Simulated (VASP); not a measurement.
The system is MnS.

```
CELL_PARAMETERS angstrom
0.00000 2.47346 2.47346
2.47346 0.00000 2.47346
2.47346 2.47346 0.00000
ATOMIC_POSITIONS crystal
Mn 0.00000 0.00000 0.00000
S 0.75000 0.75000 0.75000
```

* Program: VASP 6.6.1
* Task: relaxation of cell and atoms
* Functional: PBEsol
* Potentials or basis: VASP PAW PBE potentials, release 64 (Mn_sv, S)
* Cutoff: 680 eV
* k mesh: 9 × 9 × 9
* Occupations: fermi-dirac, width 0.05 eV
* Spin: collinear spin, ferromagnetic start
* Starting moments: [4.0, 0.0] μB
* Hubbard terms: Mn d U = 8.0 eV

At the start: pressure 62.2 GPa; volume 15.13 Å³/atom.

Problem. How do energy, volume and symmetry change on relaxing?

Solution. Over 21 steps the energy falls by 1082.4 meV/atom and the volume is 22.87 Å³/atom (+51.1 %); space group F-43m (No. 216, to 0.1 Å) before and after; moment 5.00 μB per cell.

The path:
```tsv
step	energy change (eV)	largest force (eV/Å)	pressure (GPa)	volume (Å³)
1	0.0000	0.0000	62.25	30.27
2	-1.4097	0.0000	-9.74	64.01
3	-2.1638	0.0000	-0.67	46.21
4	-2.1648	0.0000	-0.18	45.85
5	-2.1646	0.0000	0.32	45.49
6	-2.1646	0.0000	0.32	45.49
7	-2.1647	0.0000	0.32	45.50
8	-2.1647	0.0000	0.31	45.50
9	-2.1647	0.0000	0.31	45.50
10	-2.1647	0.0000	0.31	45.50
11	-2.1647	0.0000	0.31	45.50
12	-2.1647	0.0000	0.31	45.50
13	-2.1647	0.0000	0.31	45.50
14	-2.1647	0.0000	0.30	45.51
15	-2.1647	0.0000	0.30	45.51
16	-2.1647	0.0000	0.29	45.52
17	-2.1647	0.0000	0.26	45.54
18	-2.1648	0.0000	0.22	45.58
19	-2.1649	0.0000	0.11	45.66
20	-2.1648	0.0000	-0.15	45.83
21	-2.1649	0.0000	-0.02	45.73
```

Final structure:
```xyz
2
Lattice="0.0000 2.8384 2.8384 2.8384 0.0000 2.8384 2.8384 2.8384 0.0000" Properties=species:S:1:pos:R:3 pbc="T T T"
Mn    0.0000    0.0000    0.0000
S     4.2575    4.2575    4.2575
```

Caveat: the volume moved by over 15 % at a fixed basis, so the end points are rough; the PAW data sets were made with another functional, which shifts forces and pressure a little; a cell with one magnetic atom can't hold antiferromagnetic order, which such compounds often take.

Time and hardware: the PBEsol+U cell relaxation behind this (2 atoms in its input) took 16 min of wall time on one MPI rank of AMD EPYC 7R43 (Zen 3). Launch command: `mpirun -np 1 vasp_std > vasp.out`. The host was shared with other jobs.
